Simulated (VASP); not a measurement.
Set up this calculation in VASP 6.6.1, as the native input.

```
Task                   : single point
Functional             : PBEsol
Potentials or basis    : VASP PAW PBE potentials, release 64 (Ru_pv)
Cutoff                 : 520 eV
k mesh                 : 18 × 18 × 10
Occupations            : gaussian, width 0.15 eV
Spin                   : no spin polarisation
Dipole correction      : no
Further INCAR settings : ALGO = Fast; EDIFF = 1e-07; NBANDS = 21
```

The structure of Ru lies in POSCAR:

```
Ru
1.0
    2.7972721434      0.0000000000      0.0000000000
   -1.3986360717      2.4225087375      0.0000000000
    0.0000000000      0.0000000000      4.2523798378
Ru
2
Direct
    0.3433576522      0.6867153044      0.2500000000
    0.6566423478      0.3132846956      0.7500000000
```

This cell differs from its parent crystal: atoms displaced along a vibrational mode, the cell strained.

The input as run:

INCAR

```
SYSTEM = Ru
  ALGO = Fast
  EDIFF = 1E-7
  ENCUT = 520
  GGA = PS
  ISIF = 2
  ISMEAR = 0
  LASPH = .TRUE.
  LCHARG = .FALSE.
  LREAL = .FALSE.
  LWAVE = .FALSE.
  NBANDS = 21
  NELM = 60
  PREC = Accurate
  SIGMA = 0.15
```

KPOINTS

```
k-points
0
G
  18 18 10
  0 0 0
```

Potentials or basis: VASP PAW PBE potentials, release 64 (Ru_pv).

The run is started by

```bash
$ cat potpaw_PBE.64/Ru_pv/POTCAR > POTCAR
$ mpirun -np 1 vasp_std > vasp.out
```

It gave:

* Pressure: -21.3 GPa
* Largest force: 0.593 eV/Å
* Band gap on the k mesh: zero (bands 14 and 15 overlap by 2.67 eV)

Caveat: the cell differs from its parent crystal (atoms displaced along a vibrational mode, the cell strained); the stress differs along the axes, from -27 to -13 GPa; the PAW data sets were made with another functional, which shifts forces and pressure a little.

Run time: 100 s on 1 thread of Intel(R) Xeon(R) 6975P-C (Granite Rapids), with other jobs on the host, peak memory 0.35 GiB.
